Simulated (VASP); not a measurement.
## AlSi20H10Cl3: single point with PBE

AlSi20H10Cl3, a slab with vacuum:

```
H Si Al Cl
1.0
     7.67918    0.00000    0.00000
     0.00000    7.67918    0.00000
     0.00000    0.00000   20.25436
H Si Al Cl
10 20 1 3
Direct
  0.40939 0.00000 0.04937
  0.09061 0.00000 0.04937
  0.90939 0.00000 0.04937
  0.59061 0.00000 0.04937
  0.40939 0.50000 0.04937
  0.09061 0.50000 0.04937
  0.90939 0.50000 0.04937
  0.59061 0.50000 0.04937
  0.24981 0.46687 0.42318
  0.75001 0.47139 0.42531
  0.25000 0.00000 0.09210
  0.75000 0.00000 0.09210
  0.25000 0.50000 0.09210
  0.75000 0.50000 0.09210
  0.25000 0.24919 0.15361
  0.74999 0.24906 0.15353
  0.25000 0.75201 0.16318
  0.75000 0.75198 0.16309
  0.00007 0.24872 0.21703
  0.49995 0.24878 0.21706
  0.99990 0.75599 0.23185
  0.50012 0.75598 0.23186
  0.99958 0.00329 0.29041
  0.50046 0.00329 0.29040
  0.00035 0.48651 0.29124
  0.49970 0.48654 0.29132
  0.25000 0.09965 0.33924
  0.75005 0.09788 0.34068
  0.24999 0.41211 0.35361
  0.75013 0.41076 0.35324
  0.77640 0.48044 0.59076
  0.69588 0.22105 0.58423
  0.04374 0.53006 0.58427
  0.59449 0.68278 0.58428
```

| Quantity | Value |
| --- | --- |
| Program | VASP 6.6.1 |
| Task | single point |
| Functional | PBE |
| Potentials or basis | VASP PAW PBE potentials, release 64 (H, Si, Al, Cl) |
| Cutoff | 400 eV |
| k mesh | 1 × 1 × 1 |
| Occupations | fermi-dirac, width 0.02 eV |
| Spin | no spin polarisation |
| Dipole correction | no |
| Further INCAR settings | LREAL = Auto; ALGO = Normal; EDIFF = 1e-06; NBANDS = 80; NELMDL = -8 |

```json
{"Largest force": "1.725 eV/Å"}
```

Forces on the atoms (eV/Å):
```
H   -0.932 -0.102  0.097
H    0.932 -0.102  0.098
H   -0.932 -0.103  0.097
H    0.932 -0.103  0.096
H   -1.019  0.126  0.100
H    1.019  0.126  0.100
H   -1.018  0.122  0.104
H    1.018  0.122  0.104
H   -0.001  0.073  0.489
H    0.002 -0.206 -0.382
Si   0.001 -0.419 -0.233
Si  -0.001 -0.427 -0.250
Si   0.000  0.514 -0.063
Si   0.000  0.512 -0.063
Si   0.003  0.150  0.206
Si   0.000  0.148  0.235
Si   0.001 -0.080 -0.174
Si   0.000 -0.080 -0.164
Si   0.005  0.158  0.379
Si  -0.007  0.158  0.378
Si   0.011 -1.664 -0.451
Si  -0.012 -1.665 -0.450
Si   0.001  1.087  0.350
Si   0.000  1.091  0.354
Si  -0.018  0.423  0.109
Si   0.024  0.422  0.105
Si   0.004 -0.059  0.267
Si  -0.005 -0.077  0.339
Si   0.002 -0.215 -1.293
Si  -0.006  0.075 -0.445
Al   0.014 -0.026 -0.508
Cl   0.079  0.228  0.158
Cl  -0.237 -0.033  0.155
Cl   0.140 -0.175  0.158
```

Levels at points of the mesh, in eV from the Fermi level:
```
           k point  band 53  band 54  band 55  band 56  band 57  band 58  band 59  band 60  band 61  band 62
(0.00, 0.00, 0.00)    -1.14    -1.05    -1.05    -0.79    -0.18     0.18     0.86     1.22     1.33     1.63
```

Run time: 3.5 min on 1 thread of Intel(R) Xeon(R) Processor (Emerald Rapids), on a shared host, peak memory 0.68 GiB.

Caveat: the k points lie up to 0.82 Å⁻¹ apart, too coarse for converged energies, forces and pressures; there is no dipole correction, which matters where the two faces differ.
